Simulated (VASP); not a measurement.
# Zn (Fm-3m) in VASP: notebook, part 2 of 2

VASP 6.6.1. Earlier steps stand in the parts before.

### Step 4. Single point, PBE

This run uses another cell than the first one, of 15.12 Å³/atom, 1.008 times its volume.

The input, INCAR:

```
SYSTEM = Zn
PREC = Accurate
ENCUT = 500
EDIFF = 1E-6
ISMEAR = 0
SIGMA = 0.1
LREAL = .FALSE.
LASPH = .TRUE.
NELM = 120
ALGO = Normal
ISIF = 2
LWAVE = .FALSE.
LCHARG = .FALSE.
GGA = PE
NBANDS = 12
GGA_COMPAT = .FALSE.
```

The input, KPOINTS:

```
regular mesh
0
G
  16 16 16
  0 0 0
```

The input, POSCAR:

```
Zn
1.0
    0.0000000000      1.9627750811      1.9627750811
    1.9627750811      0.0000000000      1.9627750811
    1.9627750811      1.9627750811      0.0000000000
Zn
1
Direct
    0.0000000000      0.0000000000      0.0000000000
```

Potentials or basis: VASP PAW PBE potentials, release 64 (Zn).

The run is started by

```
$ cat potpaw_PBE.64/Zn/POTCAR > POTCAR
$ mpirun -np 1 vasp_std > vasp.out
```

OUTCAR:

```text
SYSTEM = Zn
   PREC = Accurate
   ENCUT = 500
   EDIFF = 1E-6
   ISMEAR = 0
   LREAL = .FALSE.
   LASPH = .TRUE.
   NELM = 120
   ISIF = 2
   GGA = PE

 ion  position               nearest neighbor table
   1  0.000  0.000  0.000-

  LATTYP: Found a face centered cubic cell.
 ALAT       =     3.9255501622

  Lattice vectors:

 A1 = (   0.0000000000,   1.9627750811,   1.9627750811)
 A2 = (   1.9627750811,   0.0000000000,   1.9627750811)
 A3 = (   1.9627750811,   1.9627750811,   0.0000000000)

Analysis of symmetry for initial positions (statically):
=====================================================================
 Subroutine PRICEL returns:
 Original cell was already a primitive cell.

 Routine SETGRP: Setting up the symmetry group for a
 face centered cubic supercell.

 Subroutine GETGRP returns: Found 48 space group operations
 (whereof 48 operations were pure point group operations)
 out of a pool of 48 trial point group operations.

The static configuration has the point symmetry O_h .

Analysis of symmetry for dynamics (positions and initial velocities):
=====================================================================
 Subroutine PRICEL returns:
 Original cell was already a primitive cell.

 Routine SETGRP: Setting up the symmetry group for a
 face centered cubic supercell.

 Subroutine GETGRP returns: Found 48 space group operations
 (whereof 48 operations were pure point group operations)
 out of a pool of 48 trial point group operations.

The dynamic configuration has the point symmetry O_h .

 Subroutine INISYM returns: Found 48 space group operations
 (whereof 48 operations are pure point group operations),
 and found     1 'primitive' translations

----------------------------------------------------------------------------------------

                                     Primitive cell

  volume of cell :      15.1231

  direct lattice vectors                    reciprocal lattice vectors
     0.000000000  1.962775081  1.962775081    -0.254741363  0.254741363  0.254741363
     1.962775081  0.000000000  1.962775081     0.254741363 -0.254741363  0.254741363
     1.962775081  1.962775081  0.000000000     0.254741363  0.254741363 -0.254741363

  length of vectors
     2.775783140  2.775783140  2.775783140     0.441224984  0.441224984  0.441224984

  position of ions in fractional coordinates (direct lattice)
     0.000000000  0.000000000  0.000000000

  ion indices of the primitive-cell ions
   primitive index   ion index
                 1           1

----------------------------------------------------------------------------------------

 KPOINTS: regular mesh

Automatic generation of k-mesh.
 Grid dimensions read from file:
 generate k-points for:   16   16   16

 Generating k-lattice:

  Cartesian coordinates                     Fractional coordinates (reciprocal lattice)
    -0.015921335  0.015921335  0.015921335     0.062500000  0.000000000  0.000000000
     0.015921335 -0.015921335  0.015921335     0.000000000  0.062500000  0.000000000
     0.015921335  0.015921335 -0.015921335     0.000000000  0.000000000  0.062500000

  Length of vectors
     0.027576562  0.027576562  0.027576562

  Shift w.r.t. Gamma in fractional coordinates (k-lattice)
     0.000000000  0.000000000  0.000000000

 Subroutine IBZKPT returns following result:
 ===========================================

 Found    145 irreducible k-points:

 Following reciprocal coordinates:
            Coordinates               Weight
  0.000000  0.000000  0.000000      1.000000
  0.062500  0.000000  0.000000      8.000000
  0.125000  0.000000  0.000000      8.000000
  0.187500  0.000000  0.000000      8.000000
  0.250000  0.000000  0.000000      8.000000
  0.312500  0.000000  0.000000      8.000000
[... 16 lines left out ...]
 -0.125000  0.062500  0.000000     24.000000
 -0.062500  0.062500  0.000000     12.000000
 [... further k-points ...]
   k-points           NKPTS =    145   k-points in BZ     NKDIM =    145   number of bands    NBANDS=     12
   number of dos      NEDOS =    301   number of ions     NIONS =      1
   total plane-waves  NPLWV =   8000
   dimension x,y,z NGX =    20 NGY =   20 NGZ =   20
   dimension x,y,z NGXF=    40 NGYF=   40 NGZF=   40
   ions per type =               1
   NGX,Y,Z   is equivalent  to a cutoff of  11.98, 11.98, 11.98 a.u.
   NGXF,Y,Z  is equivalent  to a cutoff of  23.96, 23.96, 23.96 a.u.
 SYSTEM =  Zn
   PREC   = accura    normal or accurate (medium, high low for compatibility)
   ISTART =      0    job   : 0-new  1-cont  2-samecut
   ICHARG =      2    charge: 1-file 2-atom 10-const
   ISPIN  =      1    spin polarized calculation?
   LNONCOLLINEAR =      F non collinear calculations
   LSORBIT =      F    spin-orbit coupling
   LASPH  =      T    aspherical Exc in radial PAW
   ENCUT  =  500.0 eV  36.75 Ry    6.06 a.u.   5.06  5.06  5.06*2*pi/ulx,y,z
   NELM   =    120;   NELMIN=  2; NELMDL= -5     # of ELM steps
   EDIFF  = 0.1E-05   stopping-criterion for ELM
   LREAL  =      F    real-space projection
   EDIFFG = 0.1E-04   stopping-criterion for IOM
   NSW    =      0    number of steps for IOM
   IBRION =     -1    ionic relax: 0-MD 1-quasi-New 2-CG
   NFREE  =      0    steps in history (QN), initial steepest desc. (CG)
   ISIF   =      2    stress and relaxation
   ISYM   =      2    0-nonsym 1-usesym 2-fastsym
   POTIM  = 0.5000    time-step for ionic-motion
   TEBEG  =    0.0;   TEEND  =   0.0 temperature during run
   PSTRESS=    0.0 pullay stress
   NELECT =      12.0000    total number of electrons
   NUPDOWN=      -1.0000    fix difference up-down
   EMIN   =  10.00;   EMAX   =-10.00  energy-range for DOS
   EFERMI =   0.00;   METHOD = LEGACY
   ISMEAR =     0;   SIGMA  =   0.10  broadening in eV -4-tet -1-fermi 0-gaus
   EFERMI_NEDOS =   21; number of points for ismear=-14 and -15
   IALGO  =     38    algorithm
   IMIX   =      4    mixing-type and parameters
     AMIX     =   0.40;   BMIX     =  1.00
     AMIX_MAG =   1.60;   BMIX_MAG =  1.00
  volume/ion in A,a.u.               =      15.12       102.06
  Fermi-wavevector in a.u.,A,eV,Ry     =   1.515612  2.864091 31.253669  2.297080
  Thomas-Fermi vector in A             =   2.625112
   LORBIT       =      0    0 simple, 1 ext, 2 COOP (PROOUT), +10 PAW based schemes
   GGA     = PE    functional components
   LHFCALC =     F    Hartree Fock is set to
   AEXX    =    0.0000 exact exchange contribution
   IVDW    =     0    specifies the selected vdW correction
   LEPSILON=     F    determine dielectric tensor
   LRPA    =     F    only Hartree local field effects (RPA)
 non-spin polarized calculation
 Gauss-broadening in eV      SIGMA  =   0.10
  energy-cutoff  :      500.00
  volume of cell :       15.12
 maximum number of plane-waves:       392
   NGX = 11   NGY = 11   NGZ = 11

 number of electron      11.9999990 magnetization

 Free energy of the ion-electron system (eV)
  ---------------------------------------------------
  ext. energy  EPLUGINS =         0.00000000
  ---------------------------------------------------
  free energy    TOTEN  =        -1.08067430 eV

  energy without entropy =       -1.07852494  energy(sigma->0) =       -1.07959962

 E-fermi :   3.1123     XC(G=0): -11.5937

 val. band max:        3.0505118392   @ k =  -0.3750   0.2500   0.0625
 cond. band min:       3.1308866568   @ k =  -0.3750   0.1875   0.0625
 fundamental gap:      0.0803748177
 Fermi energy:         3.1123099365

 k-point     1 :       0.0000    0.0000    0.0000
  band No.  band energies     occupation
      1      -7.2739      2.00000
      2      -4.5261      2.00000
      3      -4.5261      2.00000
      4      -4.5261      2.00000
      5      -4.1443      2.00000
      6      -4.1443      2.00000
      7      21.4178      0.00000
      8      21.4178      0.00000
      9      21.4178      0.00000
     10      22.0200      0.00000
     11      24.1906      0.00000
     12      24.1906      0.00000

 k-point     2 :       0.0625    0.0000    0.0000
  band No.  band energies     occupation
      1      -7.1557      2.00000
      2      -4.5359      2.00000
      3      -4.5125      2.00000
      4      -4.5125      2.00000
      5      -4.1482      2.00000
      6      -4.1482      2.00000
      7      19.3412      0.00000
      8      21.0333      0.00000
      9      21.0333      0.00000
     10      21.8218      0.00000
     11      24.7754      0.00000
     12      24.7754      0.00000
[... 316 lines left out ...]
 k-point    24 :      -0.0625    0.0625    0.0000
  band No.  band energies     occupation
      1      -6.9608      2.00000
      2      -4.5570      2.00000
      3      -4.4939      2.00000
      4      -4.4828      2.00000
      5      -4.1705      2.00000
      6      -4.1353      2.00000
      7      18.3073      0.00000
      8      18.5002      0.00000
      9      21.7313      0.00000
     10      22.1430      0.00000
     11      24.4194      0.00000
     12      25.7849      0.00000

 [... further k-points ...]
[... 5 lines left out ...]
  --------------------------------------------------------------------------------------
  -------------------------------------------------------------------------------------
  Total        0.0385348      0.0385348      0.0385348      0.0000000      0.0000000      0.0000000
  in kB        4.0824608      4.0824608      4.0824608      0.0000000      0.0000000      0.0000000
  external PRESSURE =       4.0824608 kB  Pullay stress =       0.0000000 kB

 VOLUME and BASIS-vectors are now :
 -----------------------------------------------------------------------------
  energy-cutoff  :      500.00
  volume of cell :       15.12
      direct lattice vectors                 reciprocal lattice vectors
     0.000000000  1.962775081  1.962775081    -0.254741363  0.254741363  0.254741363
     1.962775081  0.000000000  1.962775081     0.254741363 -0.254741363  0.254741363
     1.962775081  1.962775081  0.000000000     0.254741363  0.254741363 -0.254741363

 POSITION                                       TOTAL-FORCE (eV/Angst)
 -----------------------------------------------------------------------------------
      0.00000      0.00000      0.00000         0.000000      0.000000      0.000000
 -----------------------------------------------------------------------------------
    total drift:                                0.000000      0.000000      0.000000

  FREE ENERGIE OF THE ION-ELECTRON SYSTEM (eV)
  ---------------------------------------------------
  free  energy   TOTEN  =        -1.0806743005 eV

  energy  without entropy=       -1.0785249407  energy(sigma->0) =       -1.07959962
```

stdout:

```text
POSCAR found type information on POSCAR Zn
 POSCAR found :  1 types and       1 ions
 scaLAPACK will be used
 LDA part: xc-table for (Slater+PW92), standard interpolation
 POSCAR, INCAR and KPOINTS ok, starting setup
 FFT: planning ... GRIDC
 FFT: planning ... GRID_SOFT
 FFT: planning ... GRID
 WAVECAR not read
 entering main loop
```

It took 12 s on 1 thread of Intel Xeon Platinum 8488C (Sapphire Rapids), shared host; peak memory 0.14 GiB.

What came out:

```yaml
Free_energy: -1.0807 eV
Pressure: 0.4 GPa
Band_gap_on_the_k_mesh: zero (band 6 reaches 5.36 eV, above the bottom of band 7 at 1.73 eV)
```

### Step 5. The runs side by side

| cell | k mesh | smearing | gap on the mesh (eV) | pressure (GPa) |
| --- | --- | --- | --- | --- |
| a = 2.768 Å, angles 60.0°, 1 atom | 6 × 6 × 6 | gaussian 0.02 eV | none | 0.4 |
| a = 4.523 Å, angles 60.0°, 1 atom | 6 × 6 × 6 | gaussian 0.1 eV | 2.43 | -0.5 |
| a = 2.776 Å, angles 60.0°, 1 atom | 16 × 16 × 16 | gaussian 0.1 eV | none | 0.4 |

Alike in all rows: task single point; level PBE; potentials or basis VASP PAW PBE potentials, release 64 (Zn); no spin polarisation; cutoff (eV) 500.

Caveats: some runs use coarse meshes.

Total energies depend on the potentials used, so only differences within one code and one set of settings carry meaning.
